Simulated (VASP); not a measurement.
# SnO in VASP: single point with PBE+D3(BJ)

Aim: the single point of SnO with PBE+D3(BJ).

All numbers are computed with VASP 6.6.1; they aren't measurements. Logs are shortened: lines on timing, memory, paths and dates and some standing lists are left out, and cuts for length are marked.

### 1 The cell of the first run

The cell holds a slab with vacuum, 8 atoms: a = 3.936 Å, b = 3.377 Å, c = 22.828 Å, α = 90.00°, β = 90.00°, γ = 90.00°.

### 2 Single point, PBE+D3(BJ) (layers slid over each other)

Input file INCAR:

```
SYSTEM = SnO
ALGO = Normal ; DIPOL = 0.5 0.5 0.404
EDIFF = 1E-6 ; ENCUT = 520
GGA = PE ; GGA_COMPAT = .FALSE.
IDIPOL = 3 ; ISIF = 2
ISMEAR = 0 ; IVDW = 12
LASPH = .TRUE. ; LCHARG = .FALSE.
LDIPOL = .TRUE. ; LREAL = .FALSE.
LWAVE = .FALSE. ; NBANDS = 50
NELM = 120 ; NELMDL = -8
PREC = Accurate ; SIGMA = 0.05
```

Input file KPOINTS:

```
k-points
0
G
  7 8 1
  0 0 0
```

Input file POSCAR:

```
SnO
1.0
    3.9358612983      0.0000000000      0.0000000000
    0.0000000000      3.3769312953      0.0000000000
    0.0000000000      0.0000000000     22.8281655400
Sn O
4 4
Direct
    0.1287870307      0.2500000000      0.3138264771
    0.6287870307      0.7500000000      0.1971249066
   -0.0378796360     -0.2500000000      0.6101307403
    0.4621203640      0.2500000000      0.4934291698
    0.4312129693      0.7500000000      0.2846494643
   -0.0687870307      0.2500000000      0.2263019194
    0.2645463026      0.2500000000      0.5809537275
   -0.2354536974     -0.2500000000      0.5226061826
```

Potentials or basis: VASP PAW PBE potentials, release 64 (Sn_d, O).

The run is started by

```console
$ cat potpaw_PBE.64/Sn_d/POTCAR potpaw_PBE.64/O/POTCAR > POTCAR
$ mpirun -np 1 vasp_std > vasp.out
```

OUTCAR:

```text
SYSTEM = SnO
   EDIFF = 1E-6
   ENCUT = 520
   GGA = PE
   ISIF = 2
   ISMEAR = 0
   IVDW = 12
   LASPH = .TRUE.
   LREAL = .FALSE.
   NELM = 120
   NELMDL = -8
   PREC = Accurate
 IVDW          = 12

 ion  position               nearest neighbor table
   1  0.129  0.250  0.314-   6 2.14   5 2.17   5 2.17   2 3.72   2 3.72   2 3.72   2 3.72
   2  0.629  0.750  0.197-   5 2.14   6 2.17   6 2.17   1 3.72   1 3.72   1 3.72   1 3.72
   3  0.962  0.750  0.610-   8 2.14   7 2.17   7 2.17   4 3.72   4 3.72   4 3.72   4 3.72
   4  0.462  0.250  0.493-   7 2.14   8 2.17   8 2.17   3 3.72   3 3.72   3 3.72   3 3.72
   5  0.431  0.750  0.285-   2 2.14   1 2.17   1 2.17
   6  0.931  0.250  0.226-   1 2.14   2 2.17   2 2.17
   7  0.265  0.250  0.581-   4 2.14   3 2.17   3 2.17
   8  0.765  0.750  0.523-   3 2.14   4 2.17   4 2.17

  LATTYP: Found a simple orthorhombic cell.
 ALAT       =     3.3769312953
 B/A-ratio  =     1.1655141767
 C/A-ratio  =     6.7600325691

  Lattice vectors:

 A1 = (   0.0000000000,  -3.3769312953,   0.0000000000)
 A2 = (   3.9358612983,   0.0000000000,   0.0000000000)
 A3 = (   0.0000000000,   0.0000000000,  22.8281655400)

Analysis of symmetry for initial positions (statically):
=====================================================================
 Subroutine PRICEL returns:
 Original cell was already a primitive cell.

 Routine SETGRP: Setting up the symmetry group for a
 simple orthorhombic supercell.

 Subroutine GETGRP returns: Found  2 space group operations
 (whereof  1 operations were pure point group operations)
 out of a pool of  8 trial point group operations.

The static configuration has the point symmetry C_1 .
 The point group associated with its full space group is C_1h.

Analysis of symmetry for dynamics (positions and initial velocities):
=====================================================================
 Subroutine PRICEL returns:
 Original cell was already a primitive cell.

 Routine SETGRP: Setting up the symmetry group for a
 simple orthorhombic supercell.

 Subroutine GETGRP returns: Found  2 space group operations
 (whereof  1 operations were pure point group operations)
 out of a pool of  8 trial point group operations.

The dynamic configuration has the point symmetry C_1 .
 The point group associated with its full space group is C_1h.

 Subroutine INISYM returns: Found  2 space group operations
 (whereof  1 operations are pure point group operations),
 and found     1 'primitive' translations

----------------------------------------------------------------------------------------

                                     Primitive cell
[... 113 lines left out ...]
   ISMEAR =     0;   SIGMA  =   0.05  broadening in eV -4-tet -1-fermi 0-gaus
   EFERMI_NEDOS =   21; number of points for ismear=-14 and -15
   IALGO  =     38    algorithm
   IMIX   =      4    mixing-type and parameters
     AMIX     =   0.40;   BMIX     =  1.00
     AMIX_MAG =   1.60;   BMIX_MAG =  1.00
  volume/ion in A,a.u.               =      37.93       255.94
  Fermi-wavevector in a.u.,A,eV,Ry     =   1.049769  1.983776 14.993829  1.102015
  Thomas-Fermi vector in A             =   2.184745
   LORBIT       =      0    0 simple, 1 ext, 2 COOP (PROOUT), +10 PAW based schemes
   GGA     = PE    functional components
   LHFCALC =     F    Hartree Fock is set to
   AEXX    =    0.0000 exact exchange contribution
   IVDW    =    12    specifies the selected vdW correction
   LEPSILON=     F    determine dielectric tensor
   LRPA    =     F    only Hartree local field effects (RPA)
 non-spin polarized calculation
 Gauss-broadening in eV      SIGMA  =   0.05
  energy-cutoff  :      520.00
  volume of cell :      303.41
 maximum number of plane-waves:      8223
 NGX is ok and might be reduce to    30
   NGX = 15   NGY = 13   NGZ = 85

 number of electron      80.0000011 magnetization

 dipolmoment           0.000000      0.000000     -0.006556 electrons x Angstroem

 Free energy of the ion-electron system (eV)
  ---------------------------------------------------
  ext. energy  EPLUGINS =         0.00000000
  ---------------------------------------------------
  free energy    TOTEN  =       -44.77099780 eV

  energy without entropy =      -44.77099780  energy(sigma->0) =      -44.77099780

 E-fermi :   0.0951     XC(G=0):  -5.5846

 val. band max:       -0.1254695568   @ k =   0.2857   0.3750   0.0000
 cond. band min:       2.0203937424   @ k =   0.0000   0.5000   0.0000
 fundamental gap:      2.1458632992
 Fermi energy:         0.0951211194

 k-point     1 :       0.0000    0.0000    0.0000
  band No.  band energies     occupation
      1     -20.8683      2.00000
      2     -20.7792      2.00000
      3     -20.5606      2.00000
      4     -20.4968      2.00000
      5     -20.4709      2.00000
      6     -20.4577      2.00000
[... 1049 lines left out ...]
     49       6.7677      0.00000
     50       6.8614      0.00000

------------------------ aborting loop because EDIFF is reached ----------------------------------------

 vacuum level on the upper side and lower side of the slab       (xc-potential included)        -0.190        -0.095

 Edisp (eV)   -1.32641

 E8    (eV) :    -0.5891

  FORCE on cell =-STRESS in cart. coord.  units (eV):
  Direction    XX          YY          ZZ          XY          YZ          ZX
  --------------------------------------------------------------------------------------
  -------------------------------------------------------------------------------------
  Total       0.07206     0.05871    -0.02973     0.00000     0.00000     0.14519
  in kB       0.38050     0.31000    -0.15699     0.00000     0.00000     0.76667
  external pressure =        0.18 kB  Pullay stress =        0.00 kB

 VOLUME and BASIS-vectors are now :
 -----------------------------------------------------------------------------
  energy-cutoff  :      520.00
  volume of cell :      303.41
      direct lattice vectors                 reciprocal lattice vectors
     3.935861298  0.000000000  0.000000000     0.254073994  0.000000000  0.000000000
     0.000000000  3.376931295  0.000000000     0.000000000  0.296126842  0.000000000
     0.000000000  0.000000000 22.828165540     0.000000000  0.000000000  0.043805535

 POSITION                                       TOTAL-FORCE (eV/Angst)
 -----------------------------------------------------------------------------------
      0.50689      0.84423      7.16408        -0.054982      0.000000      0.140227
      2.47482      2.53270      4.50000        -0.023202      0.000000     -0.075645
      3.78677      2.53270     13.92817        -0.028549      0.000000      0.070460
      1.81884      0.84423     11.26408        -0.001945      0.000000     -0.136407
      1.69719      2.53270      6.49803         0.024386      0.000000      0.038798
      3.66513      0.84423      5.16606         0.019192      0.000000     -0.029519
      1.04122      0.84423     13.26211         0.021112      0.000000      0.011343
      3.00915      2.53270     11.93014         0.043988      0.000000     -0.019257
 -----------------------------------------------------------------------------------
    total drift:                               -0.001564     -0.000000      0.000688

  FREE ENERGIE OF THE ION-ELECTRON SYSTEM (eV)
  ---------------------------------------------------
  free  energy   TOTEN  =       -46.0974121252 eV

  energy  without entropy=      -46.0974121252  energy(sigma->0) =      -46.09741213

 vacuum level on the upper side and lower side of the slab         4.956         5.055
```

Wall time 12 min (1 thread of Oxide Virtual Turin-like, shared host); peak memory 0.5 GiB.

Results:

```yaml
Free_energy: -46.0974 eV
Largest_force: 0.151 eV/Å
Band_gap_on_the_k_mesh: 2.15 eV (least direct gap 2.16 eV)
Dispersion_energy_per_atom: -0.166 eV
```

Forces in eV/Å, atoms in the order of the input:
```
Sn  -0.055  0.000  0.140
Sn  -0.023  0.000 -0.076
Sn  -0.029  0.000  0.070
Sn  -0.002  0.000 -0.136
O    0.024  0.000  0.039
O    0.019  0.000 -0.030
O    0.021  0.000  0.011
O    0.044  0.000 -0.019
```

Levels at points of the mesh, in eV from the valence-band top:
```
           k point  band 38  band 39  band 40  band 41  band 42  band 43
(0.00, 0.00, 0.00)    -1.45    -0.61    -0.14     3.23     3.47     3.55
(0.00, 0.50, 0.00)    -0.48    -0.39    -0.01     2.15     2.45     2.54
```

Caveat: the cell differs from its parent crystal (layers slid over each other); spin-orbit coupling is left out, which moves the levels of the heavy elements.
